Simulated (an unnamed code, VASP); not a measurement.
**One calculation of C41O, two programs**

```xyz
42
Lattice="7.2946 0.0000 0.0000 -3.3318 7.8620 0.0000 0.0000 0.0000 23.5810" Properties=species:S:1:pos:R:3 pbc="T T T"
C     1.2689    1.3106    4.0000
C    -0.3970    5.2416    4.0000
C     4.9162    1.3106    4.0000
C     3.2504    5.2416    4.0000
C     0.7125    2.6204    4.0000
C    -0.9534    6.5515    4.0000
C     4.3598    2.6204    4.0000
C     2.6940    6.5515    4.0000
C     0.4360    3.2761    5.2325
C    -1.2299    7.2071    5.2325
C     4.0833    3.2761    5.2325
C     2.4174    7.2071    5.2325
C     1.5455    0.6549    5.2325
C    -0.1204    4.5859    5.2325
C     5.1928    0.6549    5.2325
C     3.5269    4.5859    5.2325
C     1.2651    1.3181    6.4645
C    -0.4007    5.2492    6.4645
C     4.9125    1.3181    6.4645
C     3.2466    5.2492    6.4645
C     0.7163    2.6129    6.4645
C    -0.9496    6.5439    6.4645
C     4.3636    2.6129    6.4645
C     2.6977    6.5439    6.4645
C     0.4304    3.2889    7.7020
C    -1.2355    7.2199    7.7020
C     4.0777    3.2889    7.7020
C     2.4118    7.2199    7.7020
C     1.5511    0.6421    7.7020
C    -0.1148    4.5732    7.7020
C     5.1984    0.6421    7.7020
C     3.5325    4.5732    7.7020
C     1.2324    1.3933    8.8310
C    -0.4335    5.3243    8.8310
C     4.8797    1.3933    8.8310
C     3.2138    5.3243    8.8310
C     0.7491    2.5377    8.8310
C    -0.9168    6.4687    8.8310
C     4.3964    2.5377    8.8310
C     2.7305    6.4687    8.8310
C    -0.0171    4.3415   12.9810
O    -0.0171    4.3415   11.8310
```

Alike in both runs: task single point; functional PBE; dispersion D3(BJ); k mesh 4 × 4 × 1; occupations gaussian, width 0.05 eV; no spin polarisation.

|  | VASP | unnamed code |
| --- | --- | --- |
| version | VASP 6.6.1 | unnamed code |
| potentials or method | VASP PAW PBE potentials, release 64 (C, O) | scalar-relativistic, plane waves, PAW |
| plane-wave cutoff (eV) | 520 | 420 |
| valence electrons in the cell | 170 | 170 |

The unnamed code gave:

```
gap on the k mesh at the Fermi level (eV) : 0.01
least direct gap on the mesh (eV)         : 0.03
rms of the force components (eV/Å)        : 1.732
```

Problem. Which values does VASP return?

Solution. gap on the k mesh at the Fermi level (eV): 0.01; least direct gap on the mesh (eV): 0.03; rms of the force components (eV/Å): 1.717.

Noted on VASP's run: the standard files for N, O and F lose accuracy on very short bonds.

Run times:

|  | VASP | unnamed code |
| --- | --- | --- |
| wall time | not given | 103 s |
| run on | 1 MPI rank | 4 threads |
| processor | AMD EPYC 7R13 (Zen 3) | Arm Neoverse N1 |
| GPUs | 1 NVIDIA H100 GPU | none |
| launch command | `mpirun -np 1 vasp_std > vasp.out` | `dft run input.yaml --threads 4 --pin off --max-ram 12288MiB --backend cpu --events-out ev --progress --plain --runs-dir out` |

Each time is that of a single run on a shared host, so it is rough. A time includes anything else that the run computed. The unnamed code was a development build. These times show the scale of the cost.
